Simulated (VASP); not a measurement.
# Mg4O in VASP: further runs

Mg4O is run at these levels: LDA; tasks: single point.

Program: VASP 6.6.1. These are calculated values, not measurements. Logs are shortened: lines on timing, memory, paths and dates and some standing lists are left out, and cuts for length are marked.

**1. The cell of the first run**

The cell holds a slab with vacuum, 5 atoms: a = 3.147 Å, b = 5.039 Å, c = 20.585 Å, α = 90.00°, β = 90.00°, γ = 90.00°.

**2. Single point, LDA**

The input, INCAR:

```
  PREC = Accurate
  ENCUT = 520
  EDIFF = 1E-7
  ISMEAR = 0
  SIGMA = 0.1
  LREAL = False
  LASPH = True
  NELM = 60
  ALGO = Normal
  ISIF = 2
  LWAVE = False
  LCHARG = False
  LDIPOL = True
  IDIPOL = 3
  DIPOL = 0.5 0.5 0.311
  GGA = CA
  NBANDS = 15
```

The input, KPOINTS:

```
Automatic mesh
0
Gamma
  8 5 1
```

The input, POSCAR:

```
Mg4O
1.0
    3.1466128697      0.0000000000      0.0000000000
    0.0000000000      5.0388886589      0.0000000000
    0.0000000000      0.0000000000     20.5846139733
Mg O
4 1
Direct
    0.0000000000      0.7500000000      0.1943198937
    0.5000000000      0.2500000000      0.2384474589
    0.5000000000      0.7500000000      0.3306067122
    0.0000000000      0.2500000000      0.3684603453
    0.5000000000      0.7500000000      0.4214125164
```

Potentials or basis: VASP PAW LDA potentials, release 64 (Mg, O).

Started as:

```
> cat potpaw_LDA.64/Mg/POTCAR potpaw_LDA.64/O/POTCAR > POTCAR
> mpirun -np 1 vasp_std > vasp.out
```

OUTCAR:

```text
PREC = Accurate
   ENCUT = 520
   EDIFF = 1E-7
   ISMEAR = 0
   LREAL = False
   LASPH = True
   NELM = 60
   ISIF = 2
   GGA = CA

 ion  position               nearest neighbor table
   1  0.000  0.750  0.194-   2 3.11   2 3.11   2 3.11   2 3.11   3 3.22   3 3.22
   2  0.500  0.250  0.238-   4 3.10   4 3.10   1 3.11   1 3.11   1 3.11   1 3.11   3 3.15   3 3.15

   3  0.500  0.750  0.331-   5 1.87   4 3.07   4 3.07   4 3.07   4 3.07   2 3.15   2 3.15   1 3.22
                             1 3.22
   4  0.000  0.250  0.368-   3 3.07   3 3.07   3 3.07   3 3.07   2 3.10   2 3.10
   5  0.500  0.750  0.421-   3 1.87

  LATTYP: Found a simple orthorhombic cell.
 ALAT       =     3.1466128697
 B/A-ratio  =     1.6013691126
 C/A-ratio  =     6.5418323848

  Lattice vectors:

 A1 = (   3.1466128697,   0.0000000000,   0.0000000000)
 A2 = (   0.0000000000,   5.0388886589,   0.0000000000)
 A3 = (   0.0000000000,   0.0000000000,  20.5846139733)

Analysis of symmetry for initial positions (statically):
=====================================================================
 Subroutine PRICEL returns:
 Original cell was already a primitive cell.

 Routine SETGRP: Setting up the symmetry group for a
 simple orthorhombic supercell.

 Subroutine GETGRP returns: Found  4 space group operations
 (whereof  2 operations were pure point group operations)
 out of a pool of  8 trial point group operations.

The static configuration has the point symmetry C_1h.
 The point group associated with its full space group is C_2v.

Analysis of symmetry for dynamics (positions and initial velocities):
=====================================================================
 Subroutine PRICEL returns:
 Original cell was already a primitive cell.

 Routine SETGRP: Setting up the symmetry group for a
 simple orthorhombic supercell.

 Subroutine GETGRP returns: Found  4 space group operations
 (whereof  2 operations were pure point group operations)
 out of a pool of  8 trial point group operations.

The dynamic configuration has the point symmetry C_1h.
 The point group associated with its full space group is C_2v.

 Subroutine INISYM returns: Found  4 space group operations
 (whereof  2 operations are pure point group operations),
 and found     1 'primitive' translations

----------------------------------------------------------------------------------------

                                     Primitive cell

  volume of cell :     326.3779

  direct lattice vectors                    reciprocal lattice vectors
     3.146612870  0.000000000  0.000000000     0.317802043  0.000000000  0.000000000
[... 106 lines left out ...]
   LORBIT       =      0    0 simple, 1 ext, 2 COOP (PROOUT), +10 PAW based schemes
   GGA     = CA    functional components
   LHFCALC =     F    Hartree Fock is set to
   AEXX    =    0.0000 exact exchange contribution
   IVDW    =     0    specifies the selected vdW correction
   LEPSILON=     F    determine dielectric tensor
   LRPA    =     F    only Hartree local field effects (RPA)
 non-spin polarized calculation
 Gauss-broadening in eV      SIGMA  =   0.10
  energy-cutoff  :      520.00
  volume of cell :      326.38
 maximum number of plane-waves:      8852
 NGX is ok and might be reduce to    24

 number of electron      14.0000001 magnetization

 dipolmoment           0.000000      0.000000      0.287469 electrons x Angstroem

 Free energy of the ion-electron system (eV)
  ---------------------------------------------------
  ext. energy  EPLUGINS =         0.00000000
  ---------------------------------------------------
  free energy    TOTEN  =       -12.12192131 eV

  energy without entropy =      -12.10683837  energy(sigma->0) =      -12.11437984

 E-fermi :  -3.1197     XC(G=0):  -3.4526

 val. band max:       -3.1339766691   @ k =   0.0000   0.4000   0.0000
 cond. band min:      -3.1006521346   @ k =   0.0000   0.2000   0.0000
 fundamental gap:      0.0333245345
 Fermi energy:        -3.1196797930

 k-point     1 :       0.0000    0.0000    0.0000
  band No.  band energies     occupation
      1     -18.5352      2.00000
      2      -9.2325      2.00000
      3      -6.7543      2.00000
      4      -5.0639      2.00000
      5      -4.4956      2.00000
      6      -3.5690      2.00000
      7      -3.5093      2.00000
      8      -3.1393      1.21834
      9      -2.6296      0.00000
     10      -0.9371      0.00000
     11      -0.8872      0.00000
     12       0.1939      0.00000
     13       0.8099      0.00000
     14       2.1314      0.00000
[... 239 lines left out ...]
      2      -5.3398      2.00000
      3      -5.1781      2.00000
      4      -4.6676      2.00000
      5      -4.3881      2.00000
      6      -4.0576      2.00000
      7      -3.3318      1.99730
      8      -3.3262      1.99650
      9      -1.7968      0.00000
     10      -1.5595      0.00000
     11      -0.7716      0.00000
     12      -0.4840      0.00000
     13       1.2540      0.00000
     14       1.5711      0.00000
     15       1.8837      0.00000

------------------------ aborting loop because EDIFF is reached ----------------------------------------

 vacuum level on the upper side and lower side of the slab       (xc-potential included)         1.548        -1.666

  FORCE on cell =-STRESS in cart. coord.  units (eV):
  Direction    XX          YY          ZZ          XY          YZ          ZX
  --------------------------------------------------------------------------------------
  -------------------------------------------------------------------------------------
  Total       -0.6949733     -4.8715839     -2.7535743      0.0000000      0.0000000      0.0000000
  in kB       -3.4115983    -23.9144262    -13.5171951      0.0000000      0.0000000      0.0000000
  external PRESSURE =     -13.6144065 kB  Pullay stress =       0.0000000 kB

 VOLUME and BASIS-vectors are now :
 -----------------------------------------------------------------------------
  energy-cutoff  :      520.00
  volume of cell :      326.38
      direct lattice vectors                 reciprocal lattice vectors
     3.146612870  0.000000000  0.000000000     0.317802043  0.000000000  0.000000000
     0.000000000  5.038888659  0.000000000     0.000000000  0.198456459  0.000000000
     0.000000000  0.000000000 20.584613973     0.000000000  0.000000000  0.048579973

 POSITION                                       TOTAL-FORCE (eV/Angst)
 -----------------------------------------------------------------------------------
      0.00000      3.77917      4.00000         0.000000      0.000000      0.238004
      1.57331      1.25972      4.90835         0.000000      0.000000     -0.037907
      1.57331      3.77917      6.80541         0.000000      0.000000      0.217402
      0.00000      1.25972      7.58461         0.000000      0.000000      1.264451
      1.57331      3.77917      8.67461         0.000000      0.000000     -1.681951
 -----------------------------------------------------------------------------------
    total drift:                                0.000000      0.000000      0.000315

  FREE ENERGIE OF THE ION-ELECTRON SYSTEM (eV)
  ---------------------------------------------------
  free  energy   TOTEN  =       -12.1219213071 eV

  energy  without entropy=      -12.1068383701  energy(sigma->0) =      -12.11437984

 vacuum level on the upper side and lower side of the slab         3.896         0.602
```

stdout:

```text
POSCAR found type information on POSCAR MgO
 POSCAR found :  2 types and       5 ions
 scaLAPACK will be used
 LDA part: xc-table for (Slater(with rela. corr.)+CA(PZ))
 , standard interpolation
 POSCAR, INCAR and KPOINTS ok, starting setup
 FFT: planning ... GRIDC
 FFT: planning ... GRID_SOFT
 FFT: planning ... GRID
 WAVECAR not read
 entering main loop
```

Run time: 80 s. Hardware: 1 thread of Intel Xeon 8481C, shared host; peak memory 0.33 GiB.

Results:

```
Free energy            : -12.1219 eV
Largest force          : 1.682 eV/Å
Band gap on the k mesh : zero (bands 7 and 8 overlap by 0.58 eV)
```

Forces on the atoms (eV/Å):
```
Mg   0.000  0.000  0.238
Mg   0.000  0.000 -0.038
Mg   0.000  0.000  0.217
Mg   0.000  0.000  1.264
O    0.000  0.000 -1.682
```

Levels at points of the mesh, in eV from the Fermi level:
```csv
k point,band 4,band 5,band 6,band 7,band 8,band 9,band 10,band 11
"(0.00, 0.00, 0.00)",-1.94,-1.38,-0.45,-0.39,-0.02,0.49,2.18,2.23
"(0.50, 0.00, 0.00)",-1.64,-1.20,-1.17,0.16,0.77,2.77,2.84,3.02
```

**3. Single point, LDA**

The input, INCAR:

```
SYSTEM = Mg4O
PREC = Accurate ; ENCUT = 520
EDIFF = 1E-7 ; ISMEAR = 0
SIGMA = 0.1 ; LREAL = .False.
LASPH = .True. ; NELM = 60
ALGO = Normal ; ISIF = 2
LWAVE = .False. ; LCHARG = .False.
LDIPOL = .True. ; IDIPOL = 3
DIPOL = 0.5 0.5 0.314 ; NBANDS = 15
```

The input, KPOINTS:

```
Automatic mesh
0
Gamma
  8 5 1
  0 0 0
```

Edit POSCAR of step 2 so:

```diff
@@ -12,2 +12,2 @@
     0.0000000000      0.2500000000      0.3684603453
-    0.5000000000      0.7500000000      0.4214125164
+    0.0000000000      0.2500000000      0.4398729063
```

Potentials or basis: VASP PAW LDA potentials, release 64 (Mg, O).

Started as:

```
> cat potpaw_LDA.64/Mg/POTCAR potpaw_LDA.64/O/POTCAR > POTCAR
> mpirun -np 1 vasp_std > vasp.out
```

It took 2.2 min on 1 thread of Intel Xeon Platinum 8488C (Sapphire Rapids), shared host; peak memory 0.33 GiB.

Results (log left out):

* Free energy: -8.8596 eV
* Largest force: 15.299 eV/Å
* Band gap on the k mesh: zero (bands 7 and 8 overlap by 0.43 eV)

Forces on the atoms (eV/Å):
```
Mg    0.000   0.000   0.282
Mg    0.000   0.000  -0.146
Mg    0.000   0.000   0.269
Mg    0.000   0.000 -15.299
O     0.000   0.000  14.893
```

Levels at points of the mesh, in eV from the Fermi level:
```tsv
k point	band 3	band 4	band 5	band 6	band 7	band 8	band 9	band 10	band 11	band 12
(0.00, 0.00, 0.00)	-3.53	-1.25	-0.70	-0.44	-0.15	0.05	0.43	1.92	2.29	3.26
(0.50, 0.00, 0.00)	-2.38	-1.61	-0.61	-0.47	0.27	0.57	2.56	3.00	3.05	3.57
```

**4. Single point, LDA**

The input, INCAR:

```
SYSTEM = Mg4O
PREC = Accurate
ENCUT = 520
EDIFF = 1E-7
ISMEAR = 0
SIGMA = 0.1
LREAL = .False.
LASPH = .True.
NELM = 60
ALGO = Normal
ISIF = 2
LWAVE = .False.
LCHARG = .False.
LDIPOL = .True.
IDIPOL = 3
DIPOL = 0.5 0.5 0.322
NBANDS = 15
```

KPOINTS is that of step 3.

Edit POSCAR of step 3 so:

```diff
@@ -12,2 +12,2 @@
     0.0000000000      0.2500000000      0.3684603453
-    0.0000000000      0.2500000000      0.4398729063
+    0.0000000000      0.2500000000      0.4767936861
```

Started as:

```
> cat potpaw_LDA.64/Mg/POTCAR potpaw_LDA.64/O/POTCAR > POTCAR
> mpirun -np 1 vasp_std > vasp.out
```

Wall time 2.1 min (1 thread of Intel Xeon 8481C, shared host); peak memory 0.33 GiB.

It converged, with:

| Item | Value |
| --- | --- |
| Free energy | -9.7174 eV |
| Largest force | 2.924 eV/Å |
| Band gap on the k mesh | zero (bands 7 and 8 overlap by 0.28 eV) |

Forces in eV/Å, atoms in the order of the input:
```
Mg   0.000  0.000  0.278
Mg   0.000  0.000  0.008
Mg   0.000  0.000  0.068
Mg   0.000  0.000  2.570
O    0.000  0.000 -2.924
```

Levels at points of the mesh, in eV from the Fermi level:
```
           k point  band 5  band 6  band 7  band 8  band 9  band 10
(0.00, 0.00, 0.00)   -0.86   -0.27   -0.18    0.11    0.28     1.50
(0.50, 0.00, 0.00)   -0.80   -0.15   -0.02    0.28    2.51     2.84
```

**5. Overview**

```csv
cell,gap on the mesh (eV),largest force (eV/Å)
"as given, atomic positions A",none,1.68
"as given, atomic positions B",none,15.30
"as given, atomic positions C",none,2.92
```

Alike in all rows: task single point; level LDA; potentials or basis VASP PAW LDA potentials, release 64 (Mg, O); no spin polarisation; k mesh 8 × 5 × 1; cutoff (eV) 520; smearing gaussian 0.1 eV.

Total energies depend on the potentials used, so only differences within one code and one set of settings carry meaning.

The gap in the log of VASP goes by the Fermi energy; the results here count the filled bands.